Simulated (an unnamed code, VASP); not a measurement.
# Al2O3: VASP beside the unnamed code

```
Al O
1.0
    -2.83811    0.00000    0.00000
     0.00000    4.91575    0.00000
     1.41905   -2.45787   -9.33995
Al O
4 6
Direct
  0.42652 0.42652 0.85304
  0.92652 0.92652 0.85304
  0.07348 0.07348 0.14696
  0.57348 0.57348 0.14696
  0.89079 0.22412 0.78158
  0.39079 0.72412 0.78158
  0.50000 0.16667 0.00000
  0.00000 0.66667 0.00000
  0.60921 0.94254 0.21842
  0.10921 0.44254 0.21842
```

Alike in both runs: task single point; functional LDA; k mesh 8 × 8 × 8; occupations gaussian, width 0.05 eV; no spin polarisation.

|  | VASP | unnamed code |
| --- | --- | --- |
| version | VASP 6.6.1 | unnamed code |
| potentials or method | VASP PAW LDA potentials, release 64 (Al, O), cutoff 520 eV | scalar-relativistic, plane waves, PAW |
| valence electrons in the cell | 48 | 48 |

VASP gave:

* gap on the k mesh at the Fermi level (eV): 5.16
* least direct gap on the mesh (eV): 5.44
* pressure (GPa): 0.7
* traceless stress, the component that is largest in VASP (GPa): -0.60
* rms of the force components (eV/Å): 0.015

Task: What did the unnamed code give for the same quantities?

Result: gap on the k mesh at the Fermi level (eV): 5.18; least direct gap on the mesh (eV): 5.46; pressure (GPa): 0.0; traceless stress, the component that is largest in VASP (GPa): 0.00; rms of the force components (eV/Å): 0.001.

LDA's correlation is that of Perdew and Zunger in VASP and of Perdew and Wang (1992) in the unnamed code. Atom by atom the forces differ by 0.015 eV/Å (rms over components).

Run times:

- unnamed code: 29 s of wall time on 2 threads of an Arm Neoverse V1, started by `dft run input.yaml --threads 2 --pin off --max-ram 5120MiB --backend cpu --events-out ev --progress --plain --runs-dir out`.

Each run was timed once on a host shared with other jobs, which can slow it. A time includes anything else that the run computed. The unnamed code was a development build. These times show the scale of the cost.
